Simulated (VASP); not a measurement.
# CsI (Fm-3m) in VASP: settings compared, part 2 of 2

VASP 6.6.1. The steps go on from the part before.

## (3) Single point, PBE

The input, INCAR:

```
PREC     = Accurate       # precision mode
ENCUT    = 500            # plane-wave cutoff, eV
EDIFF    = 1E-6           # SCF threshold, eV
ISMEAR   = 0              # smearing method
SIGMA    = 0.1            # smearing width, eV
LREAL    = False          # projectors in reciprocal space
LASPH    = True           # aspherical terms in the spheres
NELM     = 120            # most SCF steps
ALGO     = Normal         # electronic algorithm
ISIF     = 2              # what is computed and relaxed
LWAVE    = False          # write WAVECAR
LCHARG   = False          # write CHGCAR
GGA      = PE             # functional
NBANDS   = 15             # bands
GGA_COMPAT= False
```

The input, KPOINTS:

```
Automatic mesh
0
Gamma
  4 4 4
```

The input, POSCAR:

```
CsI
1.0
    0.0000000000      3.9050812520      3.9050812520
    3.9050812520      0.0000000000      3.9050812520
    3.9050812520      3.9050812520      0.0000000000
Cs I
1 1
Direct
    0.1630000000      0.8480000000      0.3920000000
    0.6630000000      1.3480000000      0.8920000000
```

Potentials or basis: VASP PAW PBE potentials, release 64 (Cs_sv, I).

Command:

```bash
> cat potpaw_PBE.64/Cs_sv/POTCAR potpaw_PBE.64/I/POTCAR > POTCAR
> mpirun -np 1 vasp_std > vasp.out
```

OUTCAR:

```text
PREC = Accurate
   ENCUT = 500
   EDIFF = 1E-6
   ISMEAR = 0
   LREAL = False
   LASPH = True
   NELM = 120
   ISIF = 2
   GGA = PE

 ion  position               nearest neighbor table
   1  0.163  0.848  0.392-
   2  0.663  0.348  0.892-

  LATTYP: Found a face centered cubic cell.
 ALAT       =     7.8101625040

  Lattice vectors:

 A1 = (   0.0000000000,   3.9050812520,   3.9050812520)
 A2 = (   3.9050812520,   0.0000000000,   3.9050812520)
 A3 = (   3.9050812520,   3.9050812520,   0.0000000000)

Analysis of symmetry for initial positions (statically):
=====================================================================
 Subroutine PRICEL returns:
 Original cell was already a primitive cell.

 Routine SETGRP: Setting up the symmetry group for a
 face centered cubic supercell.

 Subroutine GETGRP returns: Found 48 space group operations
 (whereof  1 operations were pure point group operations)
 out of a pool of 48 trial point group operations.

The static configuration has the point symmetry C_1 .
 The point group associated with its full space group is O_h .
[... 155 lines left out ...]
      2     -10.9406      2.00000
      3      -7.5115      2.00000
      4      -7.5115      2.00000
      5      -7.5115      2.00000
      6      -0.7530      2.00000
      7      -0.7530      2.00000
      8      -0.7530      2.00000
      9       3.1422      0.00000
     10       4.9131      0.00000
     11       4.9131      0.00000
     12       4.9131      0.00000
     13       5.4618      0.00000
     14       5.4618      0.00000
[... 113 lines left out ...]
      2     -10.9308      2.00000
      3      -7.6219      2.00000
      4      -7.6219      2.00000
      5      -7.4936      2.00000
      6      -1.1713      2.00000
      7      -0.9744      2.00000
      8      -0.9744      2.00000
      9       4.9522      0.00000
     10       4.9522      0.00000
     11       5.9268      0.00000
     12       6.0375      0.00000
     13       7.5802      0.00000
     14       7.8897      0.00000
     15       8.1957      0.00000

------------------------ aborting loop because EDIFF is reached ----------------------------------------

  FORCE on cell =-STRESS in cart. coord.  units (eV):
  Direction    XX          YY          ZZ          XY          YZ          ZX
  --------------------------------------------------------------------------------------
  -------------------------------------------------------------------------------------
  Total        0.1271139      0.1271139      0.1271139     -0.0000000      0.0000000      0.0000000
  in kB        1.7099502      1.7099502      1.7099502     -0.0000000      0.0000000      0.0000000
  external PRESSURE =       1.7099502 kB  Pullay stress =       0.0000000 kB

 VOLUME and BASIS-vectors are now :
 -----------------------------------------------------------------------------
  energy-cutoff  :      500.00
  volume of cell :      119.10
      direct lattice vectors                 reciprocal lattice vectors
     0.000000000  3.905081252  3.905081252    -0.128038309  0.128038309  0.128038309
     3.905081252  0.000000000  3.905081252     0.128038309 -0.128038309  0.128038309
     3.905081252  3.905081252  0.000000000     0.128038309  0.128038309 -0.128038309

 POSITION                                       TOTAL-FORCE (eV/Angst)
 -----------------------------------------------------------------------------------
      4.84230      2.16732      3.94804        -0.000000     -0.000000     -0.000000
      4.84230      6.07240      3.94804         0.000000      0.000000      0.000000
 -----------------------------------------------------------------------------------
    total drift:                               -0.000002     -0.000008      0.000001

  FREE ENERGIE OF THE ION-ELECTRON SYSTEM (eV)
  ---------------------------------------------------
  free  energy   TOTEN  =        -5.5061732343 eV

  energy  without entropy=       -5.5061732343  energy(sigma->0) =       -5.50617323
```

OSZICAR:

```text
N       E                     dE             d eps       ncg     rms          rms(c)
DAV:   1     0.963987505995E+02    0.96399E+02   -0.58640E+03   240   0.828E+02
DAV:   2     0.316260628009E+01   -0.93236E+02   -0.87132E+02   355   0.139E+02
DAV:   3    -0.551156616694E+01   -0.86742E+01   -0.86348E+01   296   0.499E+01
DAV:   4    -0.564627585158E+01   -0.13471E+00   -0.13469E+00   312   0.752E+00
DAV:   5    -0.564783036438E+01   -0.15545E-02   -0.15545E-02   310   0.842E-01    0.160E+00
DAV:   6    -0.550547644307E+01    0.14235E+00   -0.15710E-01   303   0.159E+00    0.117E+00
DAV:   7    -0.549228927139E+01    0.13187E-01   -0.13074E-01   310   0.146E+00    0.684E-01
DAV:   8    -0.550511141514E+01   -0.12822E-01   -0.14613E-02   254   0.624E-01    0.877E-02
DAV:   9    -0.550586451237E+01   -0.75310E-03   -0.13455E-03   303   0.173E-01    0.660E-02
DAV:  10    -0.550616628770E+01   -0.30178E-03   -0.36017E-04   254   0.102E-01    0.446E-02
DAV:  11    -0.550616502408E+01    0.12636E-05   -0.49996E-05   296   0.309E-02    0.474E-03
DAV:  12    -0.550617313464E+01   -0.81106E-05   -0.12067E-05   254   0.206E-02    0.700E-03
DAV:  13    -0.550617323430E+01   -0.99655E-07   -0.45423E-07   232   0.348E-03
   1 F= -.55061732E+01 E0= -.55061732E+01  d E =-.222755E-13
```

stdout:

```text
POSCAR found type information on POSCAR CsI
 POSCAR found :  2 types and       2 ions
 scaLAPACK will be used
 LDA part: xc-table for (Slater+PW92), standard interpolation
 POSCAR, INCAR and KPOINTS ok, starting setup
 FFT: planning ... GRIDC
 FFT: planning ... GRID_SOFT
 FFT: planning ... GRID
 WAVECAR not read
 entering main loop
```

Wall time 11 s (1 thread of Intel Xeon Platinum 8488C (Sapphire Rapids), shared host); peak memory 0.23 GiB.

Results:

* Free energy: -5.5062 eV
* Pressure: 0.2 GPa
* Band gap on the k mesh: 3.90 eV

Levels at points of the mesh, in eV from the valence-band top:
```csv
k point,band 6,band 7,band 8,band 9,band 10,band 11
"(0.00, 0.00, 0.00)",0.00,0.00,0.00,3.90,5.67,5.67
"(0.50, 0.00, 0.00)",-0.77,-0.33,-0.33,5.86,6.34,7.35
"(0.50, 0.50, 0.00)",-0.29,-0.10,-0.10,4.48,5.87,6.98
```

Caveat: spin-orbit coupling is left out, which moves the levels of the heavy elements.

## (4) Single point, PBE

The input, INCAR:

```
SYSTEM = CsI
ALGO = Normal ; EDIFF = 1E-6
ENCUT = 500 ; GGA = PE
GGA_COMPAT = .FALSE. ; ISIF = 2
ISMEAR = -1 ; LASPH = .TRUE.
LCHARG = .TRUE. ; LELF = .TRUE.
LREAL = .FALSE. ; LVHAR = .TRUE.
LWAVE = .FALSE. ; NBANDS = 15
NELM = 120 ; PREC = Accurate
SIGMA = 0.0041
```

The input, KPOINTS:

```
k-points
0
G
  4 4 4
  0 0 0
```

The input, POSCAR:

```
CsI
1.0
    0.0000000000      3.9050812520      3.9050812520
    3.9050812520      0.0000000000      3.9050812520
    3.9050812520      3.9050812520      0.0000000000
Cs I
1 1
Direct
    0.0000000000      0.0000000000      0.0000000000
    0.5000000000      0.5000000000      0.5000000000
```

Command:

```bash
> cat potpaw_PBE.64/Cs_sv/POTCAR potpaw_PBE.64/I/POTCAR > POTCAR
> mpirun -np 1 vasp_std > vasp.out
```

Run time: 14 s. Hardware: 1 thread of Intel Xeon Platinum 8488C (Sapphire Rapids), shared host; peak memory 0.23 GiB.

Results (log left out):

| Property | Result |
| --- | --- |
| Free energy | -5.5062 eV |
| Pressure | 0.2 GPa |
| Band gap on the k mesh | 3.90 eV |

Levels at points of the mesh, in eV from the valence-band top:
| k point | band 4 | band 5 | band 6 | band 7 | band 8 | band 9 | band 10 | band 11 | band 12 | band 13 |
| --- | --- | --- | --- | --- | --- | --- | --- | --- | --- | --- |
| (0.00, 0.00, 0.00) | -6.76 | -6.76 | 0.00 | 0.00 | 0.00 | 3.90 | 5.67 | 5.67 | 5.67 | 6.21 |
| (0.50, 0.00, 0.00) | -6.76 | -6.72 | -0.77 | -0.33 | -0.33 | 5.86 | 6.34 | 7.35 | 7.35 | 8.23 |
| (0.50, 0.50, 0.00) | -6.82 | -6.82 | -0.29 | -0.10 | -0.10 | 4.48 | 5.87 | 6.98 | 7.34 | 7.88 |

Caveat: spin-orbit coupling is left out, which moves the levels of the heavy elements.

## (5) Single point, BLYP

The input, INCAR:

```
AGGAC    = 1.0          
AGGAX    = 1.0          
ALDAC    = 0.0          
ALDAX    = 1.0          
ALGO     = Normal         # electronic algorithm
EDIFF    = 1E-6           # SCF threshold, eV
ENCUT    = 500            # plane-wave cutoff, eV
GGA      = B5             # functional
GGA_COMPAT= False        
ISIF     = 2              # what is computed and relaxed
ISMEAR   = -1             # smearing method
LASPH    = True           # aspherical terms in the spheres
LCHARG   = False          # write CHGCAR
LREAL    = False          # projectors in reciprocal space
LWAVE    = False          # write WAVECAR
NBANDS   = 15             # bands
NELM     = 120            # most SCF steps
PREC     = Accurate       # precision mode
SIGMA    = 0.025851999786435532 # smearing width, eV
```

The input, KPOINTS:

```
k-points
0
Gamma
  4 4 4
```

POSCAR is that of step 4.

Potentials or basis: VASP PAW PBE potentials, release 64 (Cs_sv, I).

Command:

```bash
> cat potpaw_PBE.64/Cs_sv/POTCAR potpaw_PBE.64/I/POTCAR > POTCAR
> mpirun -np 1 vasp_std > vasp.out
```

OUTCAR:

```text
EDIFF = 1E-6
   ENCUT = 500
   GGA = B5
   ISIF = 2
   ISMEAR = -1
   LASPH = True
   LREAL = False
   NELM = 120
   PREC = Accurate

 ion  position               nearest neighbor table
   1  0.000  0.000  0.000-
   2  0.500  0.500  0.500-

  LATTYP: Found a face centered cubic cell.
 ALAT       =     7.8101625040

  Lattice vectors:

[... 307 lines left out ...]
     13       7.8104      0.00000
     14       8.1739      0.00000
     15       8.5397      0.00000

------------------------ aborting loop because EDIFF is reached ----------------------------------------

  FORCE on cell =-STRESS in cart. coord.  units (eV):
  Direction    XX          YY          ZZ          XY          YZ          ZX
  --------------------------------------------------------------------------------------
  -------------------------------------------------------------------------------------
  Total        0.6622727      0.6622727      0.6622727     -0.0000000     -0.0000000      0.0000000
  in kB        8.9089648      8.9089648      8.9089648     -0.0000000     -0.0000000      0.0000000
  external PRESSURE =       8.9089648 kB  Pullay stress =       0.0000000 kB

 VOLUME and BASIS-vectors are now :
 -----------------------------------------------------------------------------
  energy-cutoff  :      500.00
  volume of cell :      119.10
      direct lattice vectors                 reciprocal lattice vectors
     0.000000000  3.905081252  3.905081252    -0.128038309  0.128038309  0.128038309
     3.905081252  0.000000000  3.905081252     0.128038309 -0.128038309  0.128038309
     3.905081252  3.905081252  0.000000000     0.128038309  0.128038309 -0.128038309

 POSITION                                       TOTAL-FORCE (eV/Angst)
 -----------------------------------------------------------------------------------
      0.00000      0.00000      0.00000        -0.000000     -0.000000      0.000000
      3.90508      3.90508      3.90508         0.000000      0.000000      0.000000
 -----------------------------------------------------------------------------------
    total drift:                                0.000000     -0.000000     -0.000000

  FREE ENERGIE OF THE ION-ELECTRON SYSTEM (eV)
  ---------------------------------------------------
  free  energy   TOTEN  =        -5.0083950552 eV

  energy  without entropy=       -5.0083950552  energy(sigma->0) =       -5.00839506
```

stdout:

```text
POSCAR found type information on POSCAR CsI
 POSCAR found :  2 types and       2 ions
 scaLAPACK will be used
 -----------------------------------------------------------------------------
|                                                                             |
|                                                                             |
|     You enforced a specific xc type in the INCAR file but a different       |
|     I HOPE YOU KNOW WHAT YOU ARE DOING!                                     |
|                                                                             |
 -----------------------------------------------------------------------------

 LDA part: xc-table for (Slater(with rela. corr.)+VWN5), standard interpolation
 POSCAR, INCAR and KPOINTS ok, starting setup
 FFT: planning ... GRIDC
 FFT: planning ... GRID_SOFT
 FFT: planning ... GRID
 WAVECAR not read
 entering main loop
```

Wall time 22 s (1 thread of Intel Xeon Platinum 8488C (Sapphire Rapids), shared host); peak memory 0.23 GiB.

What came out:

```
Free energy            : -5.0084 eV
Pressure               : 0.9 GPa
Band gap on the k mesh : 3.90 eV
```

Levels at points of the mesh, in eV from the valence-band top:
| k point | band 5 | band 6 | band 7 | band 8 | band 9 | band 10 | band 11 | band 12 |
| --- | --- | --- | --- | --- | --- | --- | --- | --- |
| (0.00, 0.00, 0.00) | -6.79 | 0.00 | 0.00 | 0.00 | 3.90 | 5.61 | 5.61 | 5.61 |
| (0.50, 0.00, 0.00) | -6.75 | -0.77 | -0.33 | -0.33 | 5.92 | 6.33 | 7.27 | 7.27 |
| (0.50, 0.50, 0.00) | -6.85 | -0.29 | -0.10 | -0.10 | 4.48 | 5.82 | 6.94 | 7.29 |

Caveat: the PAW data sets were made with another functional, which shifts forces and pressure a little; spin-orbit coupling is left out, which moves the levels of the heavy elements.

## (6) Summary

```tsv
level	smearing	gap on the mesh (eV)	pressure (GPa)
RPBE	gaussian 0.065 eV	4.19	1.0
PBE	gaussian 0.1 eV	3.90	0.2
PBE	fermi-dirac 0.0041 eV	3.90	0.2
BLYP	fermi-dirac 0.025852 eV	3.90	0.9
```

Alike in all rows: task single point; potentials or basis VASP PAW PBE potentials, release 64 (Cs_sv, I); no spin polarisation; cell as given; k mesh 4 × 4 × 4; cutoff (eV) 500.

On the cell as given the gap runs from 3.90 eV (PBE) to 4.19 eV (RPBE). The pressure there spans 0.2 GPa (PBE) to 1.0 GPa (RPBE); a positive pressure means that this level wants a larger cell, a negative one a smaller.

Caveats: spin-orbit coupling is left out, which moves the levels of the heavy elements; the PAW data sets were made with another functional, which shifts forces and pressure a little (at least some runs).

Absolute energies hang on the potentials; compare differences alone.
